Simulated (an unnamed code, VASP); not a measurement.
**GeMo in VASP and in the unnamed code**

```xyz
2
Lattice="3.1262 0.0000 0.0000 0.0000 3.1262 0.0000 0.0000 0.0000 3.1261" Properties=species:S:1:pos:R:3 pbc="T T T"
Ge    1.5631    1.5631    0.0000
Mo    0.0000    0.0000    1.5631
```

Alike in both runs: functional PBE; k mesh 18 × 18 × 18; occupations gaussian, width 0.1 eV; no spin polarisation.

The unnamed code relaxed the structure, and its values are those at the end. VASP's run is a single point on that final structure, the one shown.

```csv
,VASP,unnamed code
version,VASP 6.6.1,unnamed code
potentials or method,"VASP PAW PBE potentials, release 64 (Ge_d, Mo_sv)","scalar-relativistic, plane waves, PAW"
plane-wave cutoff (eV),520,420
valence electrons in the cell,28,28
```

VASP gave:

```
gap on the k mesh at the Fermi level (eV) : none
pressure (GPa)                            : 0.4
```

Question: Estimate the unnamed code's values.

Answer: gap on the k mesh at the Fermi level (eV): none; pressure (GPa): 0.0.

A gap of «none» marks a metal or a gap that the smearing closes.

Cost of the runs:

- unnamed code: 86 s of wall time on 1 thread of an Arm Neoverse V1, started by `dft run input.yaml --threads 1 --pin off --max-ram 2560MiB --backend cpu --events-out ev --progress --plain --runs-dir out`.

Each time is that of a single run on a shared host, so it is rough. The unnamed code's time covers its whole relaxation, of 5 steps. The unnamed code was a development build.
